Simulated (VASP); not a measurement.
Wanted: the native input for a VASP 6.6.1 run.

```
Task                   : relaxation of cell and atoms
Functional             : LDA
Potentials or basis    : VASP PAW LDA potentials, release 64 (C, Si)
Cutoff                 : 600 eV
k mesh                 : 12 × 12 × 12
Occupations            : gaussian, width 0.02 eV
Spin                   : no spin polarisation
Target pressure        : 125 GPa
Dipole correction      : no
Further INCAR settings : ALGO = Normal; EDIFF = 1e-07; IBRION = 2; EDIFFG = -0.002; NSW = 100; ISIF = 3
```

The structure of SiC lies in POSCAR:

```
SiC
1.0
    0.0000000000      1.8353526598      1.8353526598
    1.8353526598      0.0000000000      1.8353526598
    1.8353526598      1.8353526598      0.0000000000
C Si
1 1
Direct
    0.0000000000      0.0000000000      0.0000000000
    0.5000000000      0.5000000000      0.5000000000
```

These files were run (other wordings do the same):

INCAR

```
PREC = Accurate ; ENCUT = 600
EDIFF = 1E-7 ; ISMEAR = 0
SIGMA = 0.02 ; LREAL = False
LASPH = True ; NELM = 120
ALGO = Normal ; ISIF = 3
LWAVE = False ; LCHARG = False
GGA = CA ; IBRION = 2
NSW = 100 ; EDIFFG = -0.002
PSTRESS = 1250.0 ; GGA_COMPAT = False
NELMIN = 4
```

KPOINTS

```
regular mesh
0
Gamma
  12 12 12
```

Potentials or basis: VASP PAW LDA potentials, release 64 (C, Si).

Command:

```console
$ cat potpaw_LDA.64/C/POTCAR potpaw_LDA.64/Si/POTCAR > POTCAR
$ mpirun -np 1 vasp_std > vasp.out
```

It gave:

```json
{
  "Relaxed volume": "6.19 Å³/atom",
  "Relaxed cell": "a = 2.596 Å, b = 2.596 Å, c = 2.596 Å, α = 60.00°, β = 60.00°, γ = 60.00°",
  "Space group after relaxing (to 0.1 Å)": "Fm-3m (No. 225)",
  "Energy change on relaxing (the run minimises the enthalpy)": "-4.5 meV/atom",
  "Ionic steps": "3",
  "Pressure after relaxing": "125.0 GPa",
  "Band gap on the k mesh": "1.00 eV (least direct gap 6.55 eV)"
}
```

Caveat: the cell is relaxed towards a set pressure, so the run minimises the enthalpy, not the energy.

Wall time 10 s on 1 thread of Intel(R) Xeon(R) Platinum 8259CL CPU @ 2.50GHz (Skylake/Cascade Lake), with other jobs on the host, peak memory 0.13 GiB.
